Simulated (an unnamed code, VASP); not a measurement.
**Cs4I in VASP and in the unnamed code**

```
Cs I
1.0
     7.59154    0.00000    0.00000
     0.00000    7.59154    0.00000
     0.00000    0.00000    7.59154
Cs I
4 1
Direct
  0.50000 0.50000 0.50000
  0.50000 0.00000 0.00000
  0.00000 0.50000 0.00000
  0.00000 0.00000 0.50000
  0.00000 0.00000 0.00000
```

Alike in both runs: task single point; functional PBE; k mesh 6 × 6 × 6; occupations gaussian, width 0.1 eV; no spin polarisation.

```csv
,VASP,unnamed code
version,VASP 6.6.1,unnamed code
potentials or method,"VASP PAW PBE potentials, release 64 (Cs_sv, I)","scalar-relativistic, plane waves, PAW"
plane-wave cutoff (eV),520,420
valence electrons in the cell,43,53
```

```csv
,VASP,unnamed code,unnamed code less VASP
gap on the k mesh at the Fermi level (eV),none,none,-
pressure (GPa),0.4,0.4,0.00
```

A gap of «none» marks a metal or a gap that the smearing closes. With one functional, cell and mesh, what is left measures potentials, basis and numerics. VASP's potentials hold 43 valence electrons a cell and the unnamed code's 53, so a difference there can come from the potentials and not from the codes.

Spin-orbit coupling is off throughout.

Time and hardware:

- unnamed code: 20 s of wall time on 1 thread of an Intel Xeon Platinum 8259CL (Skylake/Cascade Lake), started by `dft run input.yaml --threads 1 --pin off --max-ram 2048MiB --backend cpu --events-out ev --progress --plain --runs-dir out`.

Each time is that of a single run on a host shared with other jobs, which can slow it. A run may also have computed things that aren't shown. The unnamed code was a development build. These times show the scale of the cost.
